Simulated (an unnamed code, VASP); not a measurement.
## MgO: VASP beside the unnamed code

Contents of INCAR:

```
SYSTEM = MgO
  PREC = Accurate
  ENCUT = 600
  EDIFF = 1E-6
  ISMEAR = 0
  SIGMA = 0.05
  LREAL = .FALSE.
  LASPH = .TRUE.
  NELM = 120
  ALGO = Normal
  ISIF = 2
  LWAVE = .FALSE.
  LCHARG = .FALSE.
  GGA = PE
  NBANDS = 26
  GGA_COMPAT = .FALSE.
```

File KPOINTS:

```
regular mesh
0
G
  6 6 6
  0 0 0
```

The input POSCAR:

```
MgO
1.0
    1.3691293126      2.5547124658      3.0035417828
   -1.4161386787     -2.3141892275      2.8009602314
    4.5190261647     -2.6313989825     -0.1528249266
Mg O
4 4
Direct
    0.4938576572      0.4961503938      0.0074898211
    0.2392543454      0.7531211928      0.4940604873
    0.7476666933      0.2510364313      0.5063731420
   -0.0034893381      0.0005299381      0.0053178707
    0.7603242331      0.7380595956      0.3304296375
    0.5119722753      1.0066979942      0.8211567164
    0.0029132323      0.4993050512      0.8355392409
    0.2475009016      0.2550994030      0.3329664172
```

Input for the unnamed code:

```yaml
crystal:
  lattice:
    - [1.3691293126, 2.5547124658, 3.0035417828]
    - [-1.4161386787, -2.3141892275, 2.8009602314]
    - [4.5190261647, -2.6313989825, -0.1528249266]
  atoms:
    - { symbol: Mg, position: [0.4938576572, 0.4961503938, 0.0074898211] }
    - { symbol: Mg, position: [0.2392543454, 0.7531211928, 0.4940604873] }
    - { symbol: Mg, position: [0.7476666933, 0.2510364313, 0.506373142] }
    - { symbol: Mg, position: [-0.0034893381, 0.0005299381, 0.0053178707] }
    - { symbol: O, position: [0.7603242331, 0.7380595956, 0.3304296375] }
    - { symbol: O, position: [0.5119722753, 1.0066979942, 0.8211567164] }
    - { symbol: O, position: [0.0029132323, 0.4993050512, 0.8355392409] }
    - { symbol: O, position: [0.2475009016, 0.255099403, 0.3329664172] }
basis:
  ecutwfc: 420
kpoints:
  mp_grid: { grid: [6, 6, 6] }
hamiltonian:
  xc: pbe
scf:
  occupations: { method: gaussian, width: 0.05 }
output:
  forces: true
  stress: true
  eigenvalues: true
```

Change from the starting cell: all atoms moved at random (sigma 0.03 Å a component), cell strained at random (sigma 0.05).

Alike in both runs: task single point; functional PBE; k mesh 6 × 6 × 6; occupations gaussian, width 0.05 eV; no spin polarisation.

```csv
,VASP,unnamed code
version,VASP 6.6.1,unnamed code
potentials or method,"VASP PAW PBE potentials, release 64 (Mg, O)","scalar-relativistic, plane waves, PAW"
plane-wave cutoff (eV),600,420
valence electrons in the cell,32,64
```

```tsv
	VASP	unnamed code	unnamed code less VASP
gap on the k mesh at the Fermi level (eV)	1.72	1.75	+0.028
least direct gap on the mesh (eV)	1.98	2.01	+0.026
pressure (GPa)	-7.8	-7.0	+0.79
traceless stress, the component that is largest in VASP (GPa)	-28.91	-28.73	+0.172
rms of the force components (eV/Å)	0.254	0.252	-0.0017
```

Atom by atom the forces differ by 0.003 eV/Å (rms over components). The functional is the same, so the differences come from potentials, cutoffs and numerics. VASP's potentials hold 32 valence electrons a cell and the unnamed code's 64, so a difference there can come from the potentials and not from the codes.

Run times:

- unnamed code: 12 s of wall time on 1 thread of an Intel Xeon 6975P-C (Granite Rapids), started by `dft run input.yaml --threads 1 --pin off --max-ram 2560MiB --backend cpu --events-out ev --progress --plain --runs-dir out`.

Each run was timed once on a shared host, so it is rough. A run may also have computed things that aren't shown. The unnamed code was a development build.
